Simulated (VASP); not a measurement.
Here is a VASP 6.6.1 calculation.

The input INCAR:

```
SYSTEM = CaF2
PREC     = Accurate       ! precision mode
ENCUT    = 600            ! plane-wave cutoff, eV
EDIFF    = 1E-6           ! SCF threshold, eV
ISMEAR   = 0              ! smearing method
SIGMA    = 0.02           ! smearing width, eV
LREAL    = .False.        ! projectors in reciprocal space
LASPH    = .True.         ! aspherical terms in the spheres
NELM     = 120            ! most SCF steps
ALGO     = Normal         ! electronic algorithm
ISIF     = 2              ! what is computed and relaxed
LWAVE    = .False.        ! write WAVECAR
LCHARG   = .True.         ! write CHGCAR
GGA      = PE             ! functional
IVDW     = 12             ! dispersion correction
LELF     = .True.         ! ELF
LVHAR    = .True.       
NBANDS   = 19             ! bands
GGA_COMPAT= .False.
```

File KPOINTS:

```
Automatic mesh
0
Gamma
  6 6 6
  0 0 0
```

Contents of POSCAR:

```
CaF2
1.0
    3.5850240690      0.0000000000      0.0000000000
   -1.7925120345      3.1047219169      0.0000000000
    0.0000000000      0.0000000000      4.3170582903
Ca F
1 2
Direct
    0.0000000000      0.0000000000      0.0000000000
    0.3333333333      0.6666666667      0.7770402679
    0.6666666667      0.3333333333      0.2229597321
```

Potentials or basis: VASP PAW PBE potentials, release 64 (Ca_sv, F).

Run with:

```sh
$ cat potpaw_PBE.64/Ca_sv/POTCAR potpaw_PBE.64/F/POTCAR > POTCAR
$ mpirun -np 1 vasp_std > vasp.out
```

Q: Predict the dispersion energy per atom.

A: -0.131 eV.

Q: Predict the pressure.

A: 0.2 GPa.

Q: Predict the largest force.

A: 0.038 eV/Å.

Q: Estimate the band gap on the k mesh.

A: 6.58 eV.

Stress tensor (GPa, compression positive):
```
 0.38  0.00  0.00
 0.00  0.38  0.00
 0.00  0.00 -0.13
```

A k mesh can miss the band edges.

Run time: the PBE+D3(BJ) single point behind this (3 atoms in its input) took 71 s of wall time on one MPI rank of Intel Xeon 8259CL. The host was shared with other jobs, which can slow a run.
